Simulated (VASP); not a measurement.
W:

```
W
1.0
     0.00000    2.03000    2.03000
     2.03000    0.00000    2.03000
     2.03000    2.03000    0.00000
W
1
Direct
  0.00000 0.00000 0.00000
```

This isn't the form of W at room conditions, which is bcc.

Program: VASP 6.6.1. Alike in all runs: task single point; potentials or basis VASP PAW PBE potentials, release 64 (W_sv); no spin polarisation; cell as given.

Question: Order these runs on this cell by their pressure, lowest first.
A. level RPBE+D3(BJ)+U; U W d U = 5.0 eV; k mesh 11 × 11 × 11; cutoff (eV) 500; smearing fermi-dirac 0.1 eV
B. level PBEsol-based global hybrid with 25 % exact exchange; k mesh 6 × 6 × 6; cutoff (eV) 520; smearing fermi-dirac 0.05 eV; grid for exact exchange (PRECFOCK) Normal; share of exact exchange 0.25
C. level HF; k mesh 6 × 6 × 6; cutoff (eV) 450; smearing fermi-dirac 0.05 eV; grid for exact exchange (PRECFOCK) Normal; share of exact exchange 1; second try timeout
D. level PBE0; k mesh 6 × 6 × 6; cutoff (eV) 520; smearing fermi-dirac 0.05 eV; grid for exact exchange (PRECFOCK) Normal; share of exact exchange 0.25

Answer: A (-31.7 GPa), B (-15.2 GPa), D (-9.7 GPa), C (-3.8 GPa).

Caveats: some runs use coarse meshes; the PAW data sets were made with another functional, which shifts forces and pressure a little; the cell stands under tension (at least some runs); the dispersion term is far too large for a dense solid, which distorts pressure and volume (at least some runs); U without spin polarisation on a metal has little footing (at least some runs); the U is typed as a test and isn't derived for this compound (at least some runs).

Time and hardware: 4 timed runs behind this took 9.3 s to 38 min of wall time each, on 1 to 8 MPI ranks of various Intel Xeon processors. Of these: RPBE+D3(BJ)+U single point, 9.3 s on one MPI rank; HF single point, 6.5 min on 8 MPI ranks; PBE0 single point, 27 min on one MPI rank. Launch command of the longest: `mpirun -np 1 vasp_std > vasp.out`. Each time covers all that its run computed. The hosts were shared with other jobs, which can slow a run.
